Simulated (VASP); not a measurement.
HfSiO4:

```
Hf Si O
1.0
    -3.28625    3.28625    2.98160
     3.28625   -3.28625    2.98160
     3.28625    3.28625   -2.98160
Hf Si O
2 2 8
Direct
  0.75000 0.25000 0.50000
  0.00000 0.00000 0.00000
  0.25000 0.75000 0.50000
  0.50000 0.50000 0.00000
  0.13400 0.31928 0.81472
  0.06928 0.75456 0.68528
  0.50456 0.31928 0.18528
  0.06928 0.38400 0.31472
  0.61600 0.93072 0.68528
  0.68072 0.86600 0.18528
  0.24544 0.93072 0.31472
  0.68072 0.49544 0.81472
```

Base run:

- Program: VASP 6.6.1
- Functional: PBEsol
- Potentials or basis: VASP PAW PBE potentials, release 64 (Hf_pv, Si, O)
- Cutoff: 520 eV
- k mesh: 7 × 7 × 7
- Occupations: fermi-dirac, width 0.02 eV
- Spin: no spin polarisation

Its results: band gap on the k mesh 5.33 eV (least direct gap 5.71 eV); pressure -0.5 GPa; largest force 0.354 eV/Å.

Q: The run is repeated on the same cell with these changes: functional from PBEsol to PBE; further incar settings from ALGO = Normal; EDIFF = 1e-08; NBANDS = 50 to ALGO = Normal; EDIFF = 1e-06; NBANDS = 50. What comes out?

A: Band gap on the k mesh 5.42 eV (least direct gap 5.80 eV); pressure 5.3 GPa; largest force 0.196 eV/Å.

Caveats: spin-orbit coupling is left out, which moves the levels of the heavy elements; the PAW data sets were made with another functional, which shifts forces and pressure a little (at least some runs); the cell stands under pressure (at least some runs).

A k mesh can miss the band edges.

Time and hardware: of two timed runs behind this (inputs of 12 atoms), the shorter took 6.3 min of wall time and the longer 7 min, on one MPI rank of Intel Xeon Platinum 8375C (Ice Lake). Of these: PBE single point, 6.3 min. Launch command: `mpirun -np 1 vasp_std > vasp.out`. The hosts were shared, so the times are rough.
